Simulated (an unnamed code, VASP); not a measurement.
**Two plane-wave programs on Si**

```
Si
1.0
     3.90879    0.00000    0.00000
    -1.95439    3.38511    0.00000
     0.00000    0.00000    5.94879
Si
4
Cartesian
  0.0000 2.2567 0.4317
  1.9544 1.1284 3.4061
  0.0000 2.2567 2.5426
  1.9544 1.1284 5.5170
```

Alike in both runs: task single point; functional LDA; k mesh 12 × 12 × 6; occupations gaussian, width 0.03 eV; no spin polarisation.

|  | VASP | unnamed code |
| --- | --- | --- |
| version | VASP 6.6.1 | unnamed code |
| potentials or method | VASP PAW LDA potentials, release 64 (Si), cutoff 520 eV | scalar-relativistic, plane waves, PAW |
| valence electrons in the cell | 16 | 16 |

The unnamed code gave:

* gap on the k mesh at the Fermi level (eV): none
* pressure (GPa): 3.6
* traceless stress, the component that is largest in VASP (GPa): 23.31
* rms of the force components (eV/Å): 2.073

Problem. Estimate VASP's values.

Solution. gap on the k mesh at the Fermi level (eV): none; pressure (GPa): 3.6; traceless stress, the component that is largest in VASP (GPa): 23.33; rms of the force components (eV/Å): 2.068.

LDA's correlation is that of Perdew and Zunger in VASP and of Perdew and Wang (1992) in the unnamed code. Atom by atom the forces differ by 0.005 eV/Å (rms over components). A gap of «none» marks a metal or a gap that the smearing closes.

How long it took:

- unnamed code: 3.6 s of wall time on 2 threads of an Arm Neoverse N1, started by `dft run input.yaml --threads 2 --pin off --max-ram 4096MiB --backend cpu --events-out ev --progress --plain --runs-dir out`.

Each time is that of a single run on a shared host, so it is rough. A time includes anything else that the run computed. The unnamed code was a development build.
